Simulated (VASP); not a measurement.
# Co6BIr in VASP: single point with PBE

Aim: the single point of Co6BIr with PBE.

All numbers are computed with VASP 6.6.1; they aren't measurements. Logs are shortened: lines on timing, memory, paths and dates and some standing lists are left out, and cuts for length are marked.

### Step 1. The cell of the first run

The cell holds a disordered packing, 16 atoms: a = 6.478 Å, b = 5.970 Å, c = 6.252 Å, α = 90.82°, β = 95.67°, γ = 97.68°.

### Step 2. Single point, PBE

The input, INCAR:

```
PREC     = Accurate       # precision mode
ENCUT    = 520            # plane-wave cutoff, eV
EDIFF    = 1E-7           # SCF threshold, eV
ISMEAR   = -1             # smearing method
SIGMA    = 0.1            # smearing width, eV
LREAL    = Auto         
LASPH    = T              # aspherical terms in the spheres
NELM     = 80             # most SCF steps
ALGO     = Normal         # electronic algorithm
ISIF     = 2              # what is computed and relaxed
LWAVE    = F              # write WAVECAR
LCHARG   = T              # write CHGCAR
GGA      = PE             # functional
LELF     = T              # ELF
LVHAR    = T            
NBANDS   = 80             # bands
```

The input, KPOINTS:

```
Automatic mesh
0
Gamma
  3 3 3
  0 0.5 0.5
```

The input, POSCAR:

```
Co6BIr
1.0
    6.2710310000     -1.1723490000     -1.1268610000
    0.2190850000      5.9538330000     -0.3853870000
    0.5346240000      0.2935910000      6.2222620000
Ir Co B
2 12 2
Direct
    0.3477810000      0.3672350000      0.4021230000
    0.2547660000      0.8266200000      0.5706420000
    0.1124090000      0.5690300000      0.1220090000
    0.8778380000      0.0041230000      0.9936280000
    0.5216270000      0.0094180000      0.3182080000
    0.8121950000      0.3115360000      0.2500880000
    0.8968950000      0.7927990000      0.3382170000
    0.7423820000      0.5857140000      0.9595870000
    0.2619710000      0.1423790000      0.0398060000
    0.2552790000      0.4550490000      0.7836280000
    0.6836910000      0.2856020000      0.6401370000
    0.4439620000      0.8152170000      0.9556770000
    0.0204410000      0.1510810000      0.5587030000
    0.6730820000      0.8416820000      0.6520800000
    0.5647270000      0.6474930000      0.2495960000
    0.9678450000      0.5303640000      0.5800850000
```

Potentials or basis: VASP PAW PBE potentials, release 64 (Ir, Co, B).

The run is started by

```
$ cat potpaw_PBE.64/Ir/POTCAR potpaw_PBE.64/Co/POTCAR potpaw_PBE.64/B/POTCAR > POTCAR
$ mpirun -np 1 vasp_std > vasp.out
```

OUTCAR:

```text
PREC = Accurate
   ENCUT = 520
   EDIFF = 1E-7
   ISMEAR = -1
   LREAL = Auto
   LASPH = T
   NELM = 80
   ISIF = 2
   GGA = PE

 ion  position               nearest neighbor table
   1  0.348  0.367  0.402-  15 2.32  10 2.58   9 2.59  13 2.61   5 2.61  11 2.62   3 2.62   2 3.08
                             2 3.40
   2  0.255  0.827  0.571-  16 2.39   7 2.59  12 2.60   5 2.60  10 2.60  13 2.61  14 2.70   1 3.08
                             3 3.17   1 3.40
   3  0.112  0.569  0.122-  10 2.51   6 2.52   8 2.52   7 2.53   1 2.62  12 2.74   9 2.90   2 3.17

   4  0.878  0.004  0.994-   9 2.50  14 2.51   7 2.51   6 2.53   8 2.53  12 2.87  13 3.06  11 3.07

   5  0.522  0.009  0.318-  15 2.26  14 2.50   6 2.50  12 2.51   9 2.51   2 2.60   1 2.61  11 2.63
                             7 2.90
   6  0.812  0.312  0.250-  16 2.48   5 2.50   8 2.51   3 2.52  13 2.52   4 2.53  11 2.65   7 2.89

   7  0.897  0.793  0.338-  15 2.22  16 2.25   4 2.51  13 2.52   3 2.53  14 2.59   2 2.59   8 2.69
                             6 2.89   5 2.90
   8  0.742  0.586  0.960-  15 2.29   6 2.51  12 2.51  14 2.52   3 2.52   4 2.53  11 2.63   7 2.69

   9  0.262  0.142  0.040-  10 2.48  12 2.49   4 2.50   5 2.51   1 2.59   3 2.90
  10  0.255  0.455  0.784-  16 2.25   9 2.48  12 2.50   3 2.51  13 2.52   1 2.58   2 2.60
  11  0.684  0.286  0.640-  16 2.26  13 2.52   1 2.62   5 2.63   8 2.63  14 2.64   6 2.65   4 3.07

  12  0.444  0.815  0.956-  15 2.23   9 2.49  10 2.50   5 2.51   8 2.51  14 2.52   2 2.60   3 2.74
                             4 2.87
  13  0.020  0.151  0.559-  16 2.34  11 2.52   6 2.52  10 2.52   7 2.52   2 2.61   1 2.61  14 2.83
                             4 3.06
  14  0.673  0.842  0.652-   5 2.50   4 2.51   8 2.52  12 2.52   7 2.59  11 2.64   2 2.70  13 2.83

  15  0.565  0.647  0.250-   7 2.22  12 2.23   5 2.26   8 2.29   1 2.32
  16  0.968  0.530  0.580-  10 2.25   7 2.25  11 2.26  13 2.34   2 2.39   6 2.48

  LATTYP: Found a triclinic cell.
 ALAT       =     8.2018954486
 B/A-ratio  =     0.7279188081
 C/A-ratio  =     0.7622731505
 COS(alpha) =     0.0142754657
 COS(beta)  =     0.0884579593
 COS(gamma) =     0.6223025836

  Lattice vectors:

 A1 = (  -6.4901160000,  -4.7814840000,   1.5122480000)
 A2 = (  -0.2190850000,  -5.9538330000,   0.3853870000)
 A3 = (   0.5346240000,   0.2935910000,   6.2222620000)

Analysis of symmetry for initial positions (statically):
=====================================================================
 Subroutine PRICEL returns:
 Original cell was already a primitive cell.

 Routine SETGRP: Setting up the symmetry group for a
 triclinic supercell.

 Subroutine GETGRP returns: Found  1 space group operations
 (whereof  1 operations were pure point group operations)
 out of a pool of  2 trial point group operations.

The static configuration has the point symmetry C_1 .

Analysis of symmetry for dynamics (positions and initial velocities):
=====================================================================
 Subroutine PRICEL returns:
 Original cell was already a primitive cell.

 Routine SETGRP: Setting up the symmetry group for a
 triclinic supercell.

 Subroutine GETGRP returns: Found  1 space group operations
 (whereof  1 operations were pure point group operations)
 out of a pool of  2 trial point group operations.

The dynamic configuration has the point symmetry C_1 .

 Subroutine INISYM returns: Found  1 space group operations
 (whereof  1 operations are pure point group operations),
 and found     1 'primitive' translations

----------------------------------------------------------------------------------------

                                     Primitive cell

  volume of cell :     238.3822

  direct lattice vectors                    reciprocal lattice vectors
     6.271031000 -1.172349000 -1.126861000     0.155881849 -0.006582881 -0.013082944
     0.219085000  5.953833000 -0.385387000     0.029212865  0.166213955 -0.010352637
     0.534624000  0.293591000  6.222262000     0.030039789  0.009102591  0.157702708

  length of vectors
     6.478429416  5.970313959  6.252084684     0.156568351  0.169078820  0.160796114

  position of ions in fractional coordinates (direct lattice)
     0.347781000  0.367235000  0.402123000
     0.254766000  0.826620000  0.570642000
     0.112409000  0.569030000  0.122009000
     0.877838000  0.004123000  0.993628000
     0.521627000  0.009418000  0.318208000
     0.812195000  0.311536000  0.250088000
[... 8 lines left out ...]
     0.564727000  0.647493000  0.249596000
     0.967845000  0.530364000  0.580085000

  ion indices of the primitive-cell ions
   primitive index   ion index
                 1           1
                 2           2
                 3           3
                 4           4
                 5           5
                 6           6
[... 8 lines left out ...]
                15          15
                16          16

----------------------------------------------------------------------------------------

 KPOINTS: Automatic mesh

Automatic generation of k-mesh.
 Grid dimensions read from file:
 generate k-points for:    3    3    3

 Generating k-lattice:

  Cartesian coordinates                     Fractional coordinates (reciprocal lattice)
     0.051960616 -0.002194294 -0.004360981     0.333333333 -0.000000000  0.000000000
     0.009737622  0.055404652 -0.003450879    -0.000000000  0.333333333  0.000000000
     0.010013263  0.003034197  0.052567569    -0.000000000 -0.000000000  0.333333333

  Length of vectors
     0.052189450  0.056359607  0.053598705

  Shift w.r.t. Gamma in fractional coordinates (k-lattice)
     0.000000000  0.500000000  0.500000000

 Subroutine IBZKPT returns following result:
 ===========================================

 Found     14 irreducible k-points:

 Following reciprocal coordinates:
            Coordinates               Weight
  0.000000  0.166667  0.166667      2.000000
  0.333333  0.166667  0.166667      2.000000
 -0.333333  0.166667  0.166667      2.000000
  0.000000  0.500000  0.166667      2.000000
  0.333333  0.500000  0.166667      2.000000
 -0.333333  0.500000  0.166667      2.000000
 -0.000000 -0.166667  0.166667      2.000000
  0.333333 -0.166667  0.166667      2.000000
 -0.333333 -0.166667  0.166667      2.000000
  0.000000  0.166667  0.500000      2.000000
  0.333333  0.166667  0.500000      2.000000
 -0.333333  0.166667  0.500000      2.000000
  0.000000  0.500000  0.500000      1.000000
  0.333333  0.500000  0.500000      2.000000
   k-points           NKPTS =     14   k-points in BZ     NKDIM =     14   number of bands    NBANDS=     80
   number of dos      NEDOS =    301   number of ions     NIONS =     16
   total plane-waves  NPLWV = 110592
   dimension x,y,z NGX =    48 NGY =   48 NGZ =   48
   dimension x,y,z NGXF=    96 NGYF=   96 NGZF=   96
   ions per type =               2  12   2
   NGX,Y,Z   is equivalent  to a cutoff of  12.32, 13.37, 12.76 a.u.
   NGXF,Y,Z  is equivalent  to a cutoff of  24.63, 26.73, 25.53 a.u.
 SYSTEM =  unknown system
   PREC   = accura    normal or accurate (medium, high low for compatibility)
   ISTART =      0    job   : 0-new  1-cont  2-samecut
   ICHARG =      2    charge: 1-file 2-atom 10-const
   ISPIN  =      1    spin polarized calculation?
   LNONCOLLINEAR =      F non collinear calculations
   LSORBIT =      F    spin-orbit coupling
   LASPH  =      T    aspherical Exc in radial PAW
   ENCUT  =  520.0 eV  38.22 Ry    6.18 a.u.  12.05 11.10 11.62*2*pi/ulx,y,z
   NELM   =     80;   NELMIN=  2; NELMDL= -5     # of ELM steps
   EDIFF  = 0.1E-06   stopping-criterion for ELM
   LREAL  =      T    real-space projection
   EDIFFG = 0.1E-05   stopping-criterion for IOM
   NSW    =      0    number of steps for IOM
   IBRION =     -1    ionic relax: 0-MD 1-quasi-New 2-CG
   NFREE  =      0    steps in history (QN), initial steepest desc. (CG)
   ISIF   =      2    stress and relaxation
   ISYM   =      2    0-nonsym 1-usesym 2-fastsym
   POTIM  = 0.5000    time-step for ionic-motion
   TEBEG  =    0.0;   TEEND  =   0.0 temperature during run
   PSTRESS=    0.0 pullay stress
   NELECT =     132.0000    total number of electrons
   NUPDOWN=      -1.0000    fix difference up-down
   EMIN   =  10.00;   EMAX   =-10.00  energy-range for DOS
   EFERMI =   0.00;   METHOD = LEGACY
   ISMEAR =    -1;   SIGMA  =   0.10  broadening in eV -4-tet -1-fermi 0-gaus
   EFERMI_NEDOS =   21; number of points for ismear=-14 and -15
   IALGO  =     38    algorithm
   IMIX   =      4    mixing-type and parameters
     AMIX     =   0.40;   BMIX     =  1.00
     AMIX_MAG =   1.60;   BMIX_MAG =  1.00
  volume/ion in A,a.u.               =      14.90       100.54
  Fermi-wavevector in a.u.,A,eV,Ry     =   1.344337  2.540429 24.589027  1.807242
  Thomas-Fermi vector in A             =   2.472339
   LORBIT       =      0    0 simple, 1 ext, 2 COOP (PROOUT), +10 PAW based schemes
   GGA     = PE    functional components
   LHFCALC =     F    Hartree Fock is set to
   AEXX    =    0.0000 exact exchange contribution
   IVDW    =     0    specifies the selected vdW correction
   LEPSILON=     F    determine dielectric tensor
   LRPA    =     F    only Hartree local field effects (RPA)
 non-spin polarized calculation
  energy-cutoff  :      520.00
  volume of cell :      238.38
 maximum number of plane-waves:      6447
   NGX = 25   NGY = 23   NGZ = 23

 number of electron     131.9999994 magnetization

 Free energy of the ion-electron system (eV)
  ---------------------------------------------------
  ext. energy  EPLUGINS =         0.00000000
  ---------------------------------------------------
  free energy    TOTEN  =      -100.99181090 eV

  energy without entropy =      -99.48310641  energy(sigma->0) =     -100.23745865

 E-fermi :   5.7967     XC(G=0): -11.5103

 val. band max:        5.7920794144   @ k =   0.0000   0.5000   0.5000
 cond. band min:       5.7978202501   @ k =   0.0000   0.5000   0.1667
 fundamental gap:      0.0057408357
 Fermi energy:         5.7967349163

 k-point     1 :       0.0000    0.1667    0.1667
  band No.  band energies     occupation
      1      -2.4976      2.00000
      2      -1.0556      2.00000
      3       0.5703      2.00000
      4       1.0574      2.00000
      5       1.3396      2.00000
      6       1.6830      2.00000
[... 1123 lines left out ...]
     77       6.2686      0.01770
     78       6.3780      0.00596
 [bands above 78 left out]

------------------------ aborting loop because EDIFF is reached ----------------------------------------

  FORCE on cell =-STRESS in cart. coord.  units (eV):
  Direction    XX          YY          ZZ          XY          YZ          ZX
  --------------------------------------------------------------------------------------
  -------------------------------------------------------------------------------------
  Total      -45.0653235    -45.4800951    -40.9844876     -0.7295722     -0.3252274     -0.3681358
  in kB     -302.8860615   -305.6737600   -275.4585807     -4.9034876     -2.1858679     -2.4742574
  external PRESSURE =    -294.6728007 kB  Pullay stress =       0.0000000 kB

 VOLUME and BASIS-vectors are now :
 -----------------------------------------------------------------------------
  energy-cutoff  :      520.00
  volume of cell :      238.38
      direct lattice vectors                 reciprocal lattice vectors
     6.271031000 -1.172349000 -1.126861000     0.155881849 -0.006582881 -0.013082944
     0.219085000  5.953833000 -0.385387000     0.029212865  0.166213955 -0.010352637
     0.534624000  0.293591000  6.222262000     0.030039789  0.009102591  0.157702708

 POSITION                                       TOTAL-FORCE (eV/Angst)
 -----------------------------------------------------------------------------------
      2.47639      1.89679      1.96869         1.091507      0.168324     -0.949064
      2.08382      4.79042      2.94503        -0.214148     -0.396378      0.034946
      0.89482      3.29195      0.41321         0.582598     -0.129581      0.172798
      6.03707     -0.71286      5.19182         0.012992      0.048154     -0.089898
      3.44332     -0.46203      1.38854         0.018668     -0.593759     -0.261842
      5.29526      0.97608      0.52082        -0.091462      0.542813      0.765358
[... 8 lines left out ...]
      3.81672      3.26629      0.66715        -0.217602      0.000947     -0.111515
      6.49571      2.19335      2.31442         0.364106     -0.422619     -0.347350
 -----------------------------------------------------------------------------------
    total drift:                                0.000086     -0.001128      0.000659

  FREE ENERGIE OF THE ION-ELECTRON SYSTEM (eV)
  ---------------------------------------------------
  free  energy   TOTEN  =      -100.9918108958 eV

  energy  without entropy=      -99.4831064059  energy(sigma->0) =     -100.23745865
```

It took 13 min on 1 thread of Intel Xeon Platinum 8488C (Sapphire Rapids), shared host; peak memory 0.42 GiB.

What came out:

```
Free energy            : -100.9918 eV
Pressure               : -29.5 GPa
Largest force          : 1.456 eV/Å
Band gap on the k mesh : zero (filled and empty bands overlap)
```

Forces in eV/Å, atoms in the order of the input:
```
Ir   1.092  0.168 -0.949
Ir  -0.214 -0.396  0.035
Co   0.583 -0.130  0.173
Co   0.013  0.048 -0.090
Co   0.019 -0.594 -0.262
Co  -0.091  0.543  0.765
Co  -1.028 -0.440  0.197
Co   0.095  0.399  0.589
Co  -0.610  0.245  0.116
Co  -0.405  0.216 -0.270
Co   0.528  0.433 -0.266
Co   0.364 -0.064  0.277
Co  -0.420  0.073  0.235
Co  -0.071 -0.080 -0.091
B   -0.218  0.001 -0.112
B    0.364 -0.423 -0.347
```

Caveat: spin-orbit coupling is left out, which moves the levels of the heavy elements; the run has no spin polarisation.
